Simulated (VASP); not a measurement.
A run of VASP 6.6.1:

Contents of INCAR:

```
ALGO     = Normal         # electronic algorithm
EDIFF    = 1E-6           # SCF threshold, eV
ENCUT    = 520            # plane-wave cutoff, eV
GGA      = PS             # functional
ISIF     = 2              # what is computed and relaxed
ISMEAR   = 0              # smearing method
LASPH    = True           # aspherical terms in the spheres
LCHARG   = False          # write CHGCAR
LREAL    = Auto         
LWAVE    = False          # write WAVECAR
NBANDS   = 48             # bands
NELM     = 60             # most SCF steps
PREC     = Accurate       # precision mode
SIGMA    = 0.02           # smearing width, eV
```

Contents of KPOINTS:

```
k-points
0
Gamma
  2 2 2
```

POSCAR

```
Si
1.0
    0.0000000000      5.4300000000      5.4300000000
    5.4300000000      0.0000000000      5.4300000000
    5.4300000000      5.4300000000      0.0000000000
Si
17
Direct
   -0.0302216390      0.0100568140      0.0099553407
    0.1206922652      0.1181906077      0.1185209945
    0.0059255985     -0.0204968692      0.5071438306
    0.1205220074      0.1185634438      0.6424709945
    0.0057711786      0.5069934622     -0.0199026703
    0.1206287293      0.6424852670      0.1186674033
    0.0059944751      0.5074333333      0.5072937385
    0.1673363720      0.6107750460      0.6113069061
    0.4921847145     -0.0000797422      0.0000401473
    0.5961093923      0.1345721915      0.1347948435
    0.4919806630     -0.0000931860      0.5081832413
    0.6300914365      0.1157816759      0.6271080110
    0.4921136280      0.5079237569      0.0000303867
    0.6299528545      0.6270383057      0.1159581952
    0.5416954880      0.4860374770      0.4862247698
    0.6301585635      0.6269723757      0.6270747698
    0.9506132597      0.3496366483      0.3503585635
```

Potentials or basis: VASP PAW PBE potentials, release 64 (Si).

Launch:

```bash
$ cat potpaw_PBE.64/Si/POTCAR > POTCAR
$ mpirun -np 1 vasp_std > vasp.out
```

Hardware: 1 thread of Intel Xeon 8259CL, on a shared host.

Problem. How long does it take, and how much memory?

Solution. Run time: 7.8 min on 1 thread of Intel Xeon 8259CL, on a shared host, peak memory 0.47 GiB. Counts: scf iterations 13, k points 8.
